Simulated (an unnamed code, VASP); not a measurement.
Two plane-wave programs on Te2Mo

```
Te Mo
1.0
     3.48553    0.00000    0.00000
    -1.74277    3.01856    0.00000
     0.00000    0.00000   15.54611
Te Mo
4 2
Direct
  0.33333 0.66667 0.63195
  0.66667 0.33333 0.13195
  0.66667 0.33333 0.36805
  0.33333 0.66667 0.86805
  0.33333 0.66667 0.25000
  0.66667 0.33333 0.75000
```

Alike in both runs: task single point; functional PBE; k mesh 12 × 12 × 2; occupations gaussian, width 0.02 eV; no spin polarisation.

```csv
,VASP,unnamed code
version,VASP 6.6.1,unnamed code
potentials or method,"VASP PAW PBE potentials, release 64 (Te, Mo_sv)","scalar-relativistic, plane waves, PAW"
plane-wave cutoff (eV),520,420
valence electrons in the cell,52,92
```

|  | VASP | unnamed code | unnamed code less VASP |
| --- | --- | --- | --- |
| gap on the k mesh at the Fermi level (eV) | 0.94 | 0.94 | -0.003 |
| least direct gap on the mesh (eV) | 1.20 | 1.20 | 0.000 |
| pressure (GPa) | 1.9 | 1.9 | -0.01 |
| traceless stress, the component that is largest in VASP (GPa) | -1.82 | -1.87 | -0.055 |
| rms of the force components (eV/Å) | 0.006 | 0.001 | -0.0055 |

Atom by atom the forces differ by 0.006 eV/Å (rms over components). VASP's potentials hold 52 valence electrons a cell and the unnamed code's 92, so a difference there can come from the potentials and not from the codes.

Neither program's run includes spin-orbit coupling.

How long it took:

|  | VASP | unnamed code |
| --- | --- | --- |
| wall time | not given | 46 s |
| run on | 1 core | 1 thread |
| processor | Intel Xeon Platinum 8259CL (Skylake/Cascade Lake) | Arm Neoverse V2 |
| launch command | `mpirun -np 1 vasp_std > vasp.out` | `dft run input.yaml --threads 1 --pin off --max-ram 2560MiB --backend cpu --events-out ev --progress --plain --runs-dir out` |

Each time is that of a single run on a host shared with other jobs, which can slow it. A run may also have computed things that aren't shown. The unnamed code was a development build. These times show the scale of the cost.
